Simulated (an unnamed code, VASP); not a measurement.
**One calculation of Si3Sn4, two programs**

The input INCAR:

```
SYSTEM = Si3Sn4
ALGO = Normal
EDIFF = 1E-6
ENCUT = 500
GGA = PE
GGA_COMPAT = .FALSE.
ISIF = 2
ISMEAR = 0
LASPH = .TRUE.
LCHARG = .FALSE.
LREAL = .FALSE.
LWAVE = .FALSE.
NBANDS = 43
NELM = 120
PREC = Accurate
SIGMA = 0.2
```

Contents of KPOINTS:

```
k-points
0
G
  6 6 2
  0 0 0
```

POSCAR

```
Si3Sn4
1.0
    3.4790105218     -2.0993498473      0.2410403015
    3.4790105218      2.0993498473      0.2410403015
   -0.4851223328      0.0000000000     12.2710850740
Si Sn
3 4
Direct
    0.0140336718      0.7043480429      0.7857472284
    0.2956519571      0.9859663282      0.2142527716
    0.7642404021      0.2357595979      0.5000000000
    0.4434408991      0.8619645863      0.6236992003
    0.1380354137      0.5565591009      0.3763007997
    0.6519162636      0.3257332871      0.1185455258
    0.6742667129      0.3480837364      0.8814544742
```

Input for the unnamed code:

```yaml
crystal:
  lattice:
    - [3.4790105218, -2.0993498473, 0.2410403015]
    - [3.4790105218, 2.0993498473, 0.2410403015]
    - [-0.4851223328, 0.0, 12.271085074]
  atoms:
    - { symbol: Si, position: [0.0140336718, 0.7043480429, 0.7857472284] }
    - { symbol: Si, position: [0.2956519571, 0.9859663282, 0.2142527716] }
    - { symbol: Si, position: [0.7642404021, 0.2357595979, 0.5] }
    - { symbol: Sn, position: [0.4434408991, 0.8619645863, 0.6236992003] }
    - { symbol: Sn, position: [0.1380354137, 0.5565591009, 0.3763007997] }
    - { symbol: Sn, position: [0.6519162636, 0.3257332871, 0.1185455258] }
    - { symbol: Sn, position: [0.6742667129, 0.3480837364, 0.8814544742] }
basis:
  ecutwfc: 420
kpoints:
  mp_grid: { grid: [6, 6, 2] }
hamiltonian:
  xc: pbe
scf:
  occupations: { method: gaussian, width: 0.2 }
  lower_state_search: "off"
output:
  forces: true
  stress: true
  eigenvalues: true
```

Alike in both runs: task single point; functional PBE; k mesh 6 × 6 × 2; occupations gaussian, width 0.2 eV; no spin polarisation.

|  | VASP | unnamed code |
| --- | --- | --- |
| version | VASP 6.6.1 | unnamed code |
| potentials or method | VASP PAW PBE potentials, release 64 (Si, Sn_d), cutoff 500 eV | scalar-relativistic, plane waves, PAW |
| valence electrons in the cell | 68 | 68 |

|  | VASP | unnamed code | unnamed code less VASP |
| --- | --- | --- | --- |
| gap on the k mesh at the Fermi level (eV) | none | none | - |
| pressure (GPa) | 0.0 | 0.1 | +0.05 |
| traceless stress, the component that is largest in VASP (GPa) | -0.74 | -0.75 | -0.006 |
| rms of the force components (eV/Å) | 0.046 | 0.045 | -0.0006 |

Atom by atom the forces differ by 0.002 eV/Å (rms over components). A gap of «none» marks a metal or a gap that the smearing closes.

Time and hardware:

- unnamed code: 14 s of wall time on 1 thread of an Intel Xeon at 2.7 GHz, started by `dft run input.yaml --threads 1 --pin off --max-ram 2560MiB --backend cpu --events-out ev --progress --plain --runs-dir out`.

Each run was timed once on a host shared with other jobs, which can slow it. A time includes anything else that the run computed. The unnamed code was a development build.
